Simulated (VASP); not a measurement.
Here is a VASP 6.6.1 calculation.

File INCAR:

```
SYSTEM = NbFe2N3
  PREC = Accurate
  ENCUT = 520
  EDIFF = 1E-7
  ISMEAR = 0
  SIGMA = 0.1
  LREAL = .FALSE.
  LASPH = .TRUE.
  NELM = 80
  ALGO = Normal
  ISIF = 2
  LWAVE = .FALSE.
  LCHARG = .FALSE.
  GGA = PE
  NBANDS = 31
```

Contents of KPOINTS:

```
Automatic mesh
0
G
  6 6 14
  0 0 0
```

The input POSCAR:

```
NbFe2N3
1.0
    5.8062116919      0.0000000000      0.0000000000
   -2.9031058459      5.0283268249      0.0000000000
    0.0000000000      0.0000000000      2.6242397401
Nb Fe N
1 2 3
Direct
    0.0000000000      0.0000000000      0.5000000000
    0.3333333333      0.6666666667      0.0000000000
    0.6666666667      0.3333333333      0.0000000000
    0.5000000000      0.0000000000      0.0000000000
    0.0000000000      0.5000000000      0.0000000000
    0.5000000000      0.5000000000      0.0000000000
```

Potentials or basis: VASP PAW PBE potentials, release 64 (Nb_sv, Fe, N).

Command:

```sh
$ cat potpaw_PBE.64/Nb_sv/POTCAR potpaw_PBE.64/Fe/POTCAR potpaw_PBE.64/N/POTCAR > POTCAR
$ mpirun -np 1 vasp_std > vasp.out
```

Task: Estimate the band gap on the k mesh.

Result: Zero (band 22 reaches 6.62 eV, above the bottom of band 23 at 5.12 eV).

Task: Estimate the pressure.

Result: 1.5 GPa.

Stress tensor (GPa, compression positive):
```
 2.41  0.00  0.00
 0.00  2.41  0.00
 0.00  0.00 -0.30
```

Caveat: the run has no spin polarisation. Spin polarisation is off, so any magnetic state and its effect on volume and gap are missing.

Time and hardware: the PBE single point behind this (6 atoms in its input) took 66 s on one MPI rank of Intel Xeon 6975P-C (Granite Rapids). The host was shared with other jobs, which can slow a run.
